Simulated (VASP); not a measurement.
A run of VASP 6.6.1:

The input INCAR:

```
PREC     = Accurate       # precision mode
ENCUT    = 520            # plane-wave cutoff, eV
EDIFF    = 1E-7           # SCF threshold, eV
ISMEAR   = -1             # smearing method
SIGMA    = 0.02           # smearing width, eV
LREAL    = False          # projectors in reciprocal space
LASPH    = True           # aspherical terms in the spheres
NELM     = 80             # most SCF steps
ALGO     = Normal         # electronic algorithm
ISIF     = 2              # what is computed and relaxed
LWAVE    = False          # write WAVECAR
LCHARG   = False          # write CHGCAR
GGA      = CA             # functional
NBANDS   = 27             # bands
```

Contents of KPOINTS:

```
Automatic mesh
0
Gamma
  10 10 10
```

POSCAR

```
ZrBr
1.0
    1.7456933122      1.0078765037      9.3257054519
   -1.7456933122      1.0078765037      9.3257054519
    0.0000000000     -2.0157530075      9.3257054519
Zr Br
2 2
Direct
    0.2092000000      0.2092000000      0.2092000000
    0.7908000000      0.7908000000      0.7908000000
    0.3917000000      0.3917000000      0.3917000000
    0.6083000000      0.6083000000      0.6083000000
```

Potentials or basis: VASP PAW LDA potentials, release 64 (Zr_sv, Br).

The run is started by

```console
$ cat potpaw_LDA.64/Zr_sv/POTCAR potpaw_LDA.64/Br/POTCAR > POTCAR
$ mpirun -np 1 vasp_std > vasp.out
```

Hardware: 1 thread of AMD EPYC 9755 128-Core Processor (shared host).

Question: How long does it take, and how much memory?

Answer: Run time: 64 min on 1 thread of AMD EPYC 9755 128-Core Processor, with other jobs on the host, peak memory 0.66 GiB. Counts: scf iterations 13, k points 116.
